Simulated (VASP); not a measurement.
# BeC2 (I4/mmm) in VASP: single point with PBE

Aim: the single point of BeC2 with PBE.

All numbers are computed with VASP 6.6.1; they aren't measurements. Logs are shortened: lines on timing, memory, paths and dates and some standing lists are left out, and cuts for length are marked.

### 1 The cell of the first run

It takes space group I4/mmm (No. 139, tetragonal). Conventional cell: a = 3.512 Å, b = 3.512 Å, c = 4.651 Å, α = 90.00°, β = 90.00°, γ = 90.00°. Be (site symmetry 4/mmm) has 2 C at 1.70 Å within 2.3 Å. C (site symmetry 4mm) has 1 C at 1.25 Å and 1 Be at 1.70 Å within 1.8 Å.

### 2 Single point, PBE

The input, INCAR:

```
SYSTEM = BeC2
ALGO = Normal
EDIFF = 1E-6
ENCUT = 1300
GGA = PE
GGA_COMPAT = .FALSE.
ISIF = 2
ISMEAR = 0
LASPH = .TRUE.
LCHARG = .FALSE.
LREAL = .FALSE.
LWAVE = .FALSE.
NBANDS = 12
NELM = 120
PREC = Accurate
SIGMA = 0.01
```

The input, KPOINTS:

```
k-points
0
G
  8 8 8
  0 0 0
```

The input, POSCAR:

```
BeC2
1.0
   -1.7559358331      1.7559358331      2.3253960030
    1.7559358331     -1.7559358331      2.3253960030
    1.7559358331      1.7559358331     -2.3253960030
Be C
1 2
Direct
    0.0000000000      0.0000000000      0.0000000000
    0.6342448183      0.6342448183      0.0000000000
    0.3657551817      0.3657551817      0.0000000000
```

Potentials or basis: VASP PAW PBE potentials, release 64 (Be, C_h).

Command:

```
$ cat potpaw_PBE.64/Be/POTCAR potpaw_PBE.64/C_h/POTCAR > POTCAR
$ mpirun -np 1 vasp_std > vasp.out
```

OUTCAR:

```text
SYSTEM = BeC2
   EDIFF = 1E-6
   ENCUT = 1300
   GGA = PE
   ISIF = 2
   ISMEAR = 0
   LASPH = .TRUE.
   LREAL = .FALSE.
   NELM = 120
   PREC = Accurate

 ion  position               nearest neighbor table
   1  0.000  0.000  0.000-   2 1.70   3 1.70
   2  0.634  0.634  0.000-   3 1.25   1 1.70
   3  0.366  0.366  0.000-   2 1.25   1 1.70

  LATTYP: Found a body centered tetragonal cell.
 ALAT       =     3.5118716662
 C/A-ratio  =     1.3243057970

  Lattice vectors:

 A1 = (  -1.7559358331,   1.7559358331,   2.3253960030)
 A2 = (   1.7559358331,  -1.7559358331,   2.3253960030)
 A3 = (   1.7559358331,   1.7559358331,  -2.3253960030)

Analysis of symmetry for initial positions (statically):
=====================================================================
 Subroutine PRICEL returns:
 Original cell was already a primitive cell.

 Routine SETGRP: Setting up the symmetry group for a
 body centered tetragonal supercell.

 Subroutine GETGRP returns: Found 16 space group operations
 (whereof 16 operations were pure point group operations)
 out of a pool of 16 trial point group operations.

The static configuration has the point symmetry D_4h.

Analysis of symmetry for dynamics (positions and initial velocities):
=====================================================================
 Subroutine PRICEL returns:
 Original cell was already a primitive cell.

 Routine SETGRP: Setting up the symmetry group for a
 body centered tetragonal supercell.

 Subroutine GETGRP returns: Found 16 space group operations
 (whereof 16 operations were pure point group operations)
 out of a pool of 16 trial point group operations.

The dynamic configuration has the point symmetry D_4h.

 Subroutine INISYM returns: Found 16 space group operations
 (whereof 16 operations are pure point group operations),
 and found     1 'primitive' translations

----------------------------------------------------------------------------------------

                                     Primitive cell

  volume of cell :      28.6797

  direct lattice vectors                    reciprocal lattice vectors
    -1.755935833  1.755935833  2.325396003     0.000000000  0.284748446  0.215017141
     1.755935833 -1.755935833  2.325396003     0.284748446  0.000000000  0.215017141
     1.755935833  1.755935833 -2.325396003     0.284748446  0.284748446  0.000000000

  length of vectors
     3.402071115  3.402071115  3.402071115     0.356810942  0.356810942  0.402695114

  position of ions in fractional coordinates (direct lattice)
     0.000000000  0.000000000  0.000000000
     0.634244818  0.634244818  0.000000000
     0.365755182  0.365755182  0.000000000

  ion indices of the primitive-cell ions
   primitive index   ion index
                 1           1
                 2           2
                 3           3

----------------------------------------------------------------------------------------

 KPOINTS: k-points

Automatic generation of k-mesh.
 Grid dimensions read from file:
 generate k-points for:    8    8    8

 Generating k-lattice:

  Cartesian coordinates                     Fractional coordinates (reciprocal lattice)
     0.000000000  0.035593556  0.026877143     0.125000000 -0.000000000  0.000000000
     0.035593556  0.000000000  0.026877143    -0.000000000  0.125000000  0.000000000
     0.035593556  0.035593556  0.000000000     0.000000000  0.000000000  0.125000000

  Length of vectors
     0.044601368  0.044601368  0.050336889

  Shift w.r.t. Gamma in fractional coordinates (k-lattice)
     0.000000000  0.000000000  0.000000000

 Subroutine IBZKPT returns following result:
 ===========================================

 Found     59 irreducible k-points:

 Following reciprocal coordinates:
            Coordinates               Weight
  0.000000  0.000000  0.000000      1.000000
  0.125000  0.000000  0.000000      8.000000
  0.250000  0.000000  0.000000      8.000000
  0.375000  0.000000  0.000000      8.000000
  0.500000  0.000000  0.000000      4.000000
  0.125000  0.125000  0.000000      8.000000
[... 16 lines left out ...]
  0.250000  0.125000  0.125000     16.000000
  0.375000  0.125000  0.125000      8.000000
 [... further k-points ...]
   k-points           NKPTS =     59   k-points in BZ     NKDIM =     59   number of bands    NBANDS=     12
   number of dos      NEDOS =    301   number of ions     NIONS =      3
   total plane-waves  NPLWV =  64000
   dimension x,y,z NGX =    40 NGY =   40 NGZ =   40
   dimension x,y,z NGXF=    80 NGYF=   80 NGZF=   80
   ions per type =               1   2
   NGX,Y,Z   is equivalent  to a cutoff of  19.55, 19.55, 19.55 a.u.
   NGXF,Y,Z  is equivalent  to a cutoff of  39.09, 39.09, 39.09 a.u.
 SYSTEM =  BeC2
   PREC   = accura    normal or accurate (medium, high low for compatibility)
   ISTART =      0    job   : 0-new  1-cont  2-samecut
   ICHARG =      2    charge: 1-file 2-atom 10-const
   ISPIN  =      1    spin polarized calculation?
   LNONCOLLINEAR =      F non collinear calculations
   LSORBIT =      F    spin-orbit coupling
   LASPH  =      T    aspherical Exc in radial PAW
   ENCUT  = 1300.0 eV  95.55 Ry    9.77 a.u.  10.00 10.00 10.00*2*pi/ulx,y,z
   NELM   =    120;   NELMIN=  2; NELMDL= -5     # of ELM steps
   EDIFF  = 0.1E-05   stopping-criterion for ELM
   LREAL  =      F    real-space projection
   EDIFFG = 0.1E-04   stopping-criterion for IOM
   NSW    =      0    number of steps for IOM
   IBRION =     -1    ionic relax: 0-MD 1-quasi-New 2-CG
   NFREE  =      0    steps in history (QN), initial steepest desc. (CG)
   ISIF   =      2    stress and relaxation
   ISYM   =      2    0-nonsym 1-usesym 2-fastsym
   POTIM  = 0.5000    time-step for ionic-motion
   TEBEG  =    0.0;   TEEND  =   0.0 temperature during run
   PSTRESS=    0.0 pullay stress
   NELECT =      10.0000    total number of electrons
   NUPDOWN=      -1.0000    fix difference up-down
   EMIN   =  10.00;   EMAX   =-10.00  energy-range for DOS
   EFERMI =   0.00;   METHOD = LEGACY
   ISMEAR =     0;   SIGMA  =   0.01  broadening in eV -4-tet -1-fermi 0-gaus
   EFERMI_NEDOS =   21; number of points for ismear=-14 and -15
   IALGO  =     38    algorithm
   IMIX   =      4    mixing-type and parameters
     AMIX     =   0.40;   BMIX     =  1.00
     AMIX_MAG =   1.60;   BMIX_MAG =  1.00
  volume/ion in A,a.u.               =       9.56        64.51
  Fermi-wavevector in a.u.,A,eV,Ry     =   1.152259  2.177454 18.064465  1.327701
  Thomas-Fermi vector in A             =   2.288911
   LORBIT       =      0    0 simple, 1 ext, 2 COOP (PROOUT), +10 PAW based schemes
   GGA     = PE    functional components
   LHFCALC =     F    Hartree Fock is set to
   AEXX    =    0.0000 exact exchange contribution
   IVDW    =     0    specifies the selected vdW correction
   LEPSILON=     F    determine dielectric tensor
   LRPA    =     F    only Hartree local field effects (RPA)
 non-spin polarized calculation
 Gauss-broadening in eV      SIGMA  =   0.01
  energy-cutoff  :     1300.00
  volume of cell :       28.68
 maximum number of plane-waves:      3098
   NGX = 19   NGY = 19   NGZ = 19

 number of electron      10.0000000 magnetization

 Free energy of the ion-electron system (eV)
  ---------------------------------------------------
  ext. energy  EPLUGINS =         0.00000000
  ---------------------------------------------------
  free energy    TOTEN  =       -19.69767151 eV

  energy without entropy =      -19.69767151  energy(sigma->0) =      -19.69767151

 E-fermi :   3.4426     XC(G=0): -10.2385

 val. band max:        3.3189241045   @ k =  -0.1250   0.1250   0.1250
 cond. band min:       5.1972856924   @ k =   0.5000   0.5000   0.0000
 fundamental gap:      1.8783615879
 Fermi energy:         3.4426254718

 k-point     1 :       0.0000    0.0000    0.0000
  band No.  band energies     occupation
      1     -11.0898      2.00000
      2      -1.1337      2.00000
      3       0.0578      2.00000
      4       3.3046      2.00000
      5       3.3046      2.00000
      6       7.3209      0.00000
      7       7.3209      0.00000
      8      11.6210      0.00000
      9      11.6210      0.00000
     10      13.4462      0.00000
     11      15.7401      0.00000
     12      17.0389      0.00000

 k-point     2 :       0.1250    0.0000    0.0000
  band No.  band energies     occupation
      1     -10.9494      2.00000
      2      -1.4968      2.00000
      3       0.0284      2.00000
      4       3.0344      2.00000
      5       3.1056      2.00000
      6       7.4483      0.00000
      7       7.4948      0.00000
      8      11.2720      0.00000
      9      11.6530      0.00000
     10      13.2672      0.00000
     11      16.4197      0.00000
     12      16.7605      0.00000

 k-point     3 :       0.2500    0.0000    0.0000
  band No.  band energies     occupation
      1     -10.5721      2.00000
      2      -2.3893      2.00000
      3      -0.0580      2.00000
      4       2.5283      2.00000
      5       2.7611      2.00000
      6       7.2874      0.00000
      7       7.4848      0.00000
      8      11.4230      0.00000
      9      12.3768      0.00000
     10      13.0116      0.00000
     11      16.6669      0.00000
     12      18.6708      0.00000
[... 286 lines left out ...]
 k-point    23 :       0.2500    0.1250    0.1250
  band No.  band energies     occupation
      1      -9.9177      2.00000
      2      -3.0293      2.00000
      3      -0.1964      2.00000
      4       0.8649      2.00000
      5       1.3679      2.00000
      6       7.7834      0.00000
      7       8.1131      0.00000
      8      12.5374      0.00000
      9      12.7779      0.00000
     10      14.0277      0.00000
     11      19.2336      0.00000
     12      20.5190      0.00000

 k-point    24 :       0.3750    0.1250    0.1250
  band No.  band energies     occupation
      1      -9.7426      2.00000
      2      -3.2436      2.00000
      3      -0.2377      2.00000
      4       0.7356      2.00000
      5       0.9769      2.00000
      6       8.0376      0.00000
      7       8.0932      0.00000
      8      12.6993      0.00000
      9      13.1624      0.00000
     10      14.1448      0.00000
     11      19.5376      0.00000
     12      21.6760      0.00000

 [... further k-points ...]

------------------------ aborting loop because EDIFF is reached ----------------------------------------

  FORCE on cell =-STRESS in cart. coord.  units (eV):
  Direction    XX          YY          ZZ          XY          YZ          ZX
  --------------------------------------------------------------------------------------
  -------------------------------------------------------------------------------------
  Total        1.0790276      1.0790276      0.9943793      0.0000000     -0.0000000      0.0000000
  in kB       60.2794047     60.2794047     55.5505612      0.0000000     -0.0000000      0.0000000
  external PRESSURE =      58.7031235 kB  Pullay stress =       0.0000000 kB

 VOLUME and BASIS-vectors are now :
 -----------------------------------------------------------------------------
  energy-cutoff  :     1300.00
  volume of cell :       28.68
      direct lattice vectors                 reciprocal lattice vectors
    -1.755935833  1.755935833  2.325396003     0.000000000  0.284748446  0.215017141
     1.755935833 -1.755935833  2.325396003     0.284748446  0.000000000  0.215017141
     1.755935833  1.755935833 -2.325396003     0.284748446  0.284748446  0.000000000

 POSITION                                       TOTAL-FORCE (eV/Angst)
 -----------------------------------------------------------------------------------
      0.00000      0.00000      0.00000         0.000000      0.000000      0.000000
      0.00000      0.00000      2.94974         0.000000      0.000000     -0.016439
      0.00000      0.00000      1.70105        -0.000000     -0.000000      0.016439
 -----------------------------------------------------------------------------------
    total drift:                               -0.000000      0.000000     -0.000000

  FREE ENERGIE OF THE ION-ELECTRON SYSTEM (eV)
  ---------------------------------------------------
  free  energy   TOTEN  =       -19.6976715119 eV

  energy  without entropy=      -19.6976715119  energy(sigma->0) =      -19.69767151
```

Wall time 58 s (1 thread of Intel Xeon Platinum 8259CL at 2.50GHz (Skylake/Cascade Lake), shared host); peak memory 0.28 GiB.

Results:

```
Free energy            : -19.6977 eV
Pressure               : 5.9 GPa
Largest force          : 0.016 eV/Å
Band gap on the k mesh : 1.88 eV (least direct gap 2.71 eV)
```

Forces in eV/Å, atoms in the order of the input:
```
Be   0.000  0.000  0.000
C    0.000  0.000 -0.016
C    0.000  0.000  0.016
```

Stress tensor (GPa, compression positive):
```
6.03 0.00 0.00
0.00 6.03 0.00
0.00 0.00 5.56
```

Caveat: the cell stands under pressure.
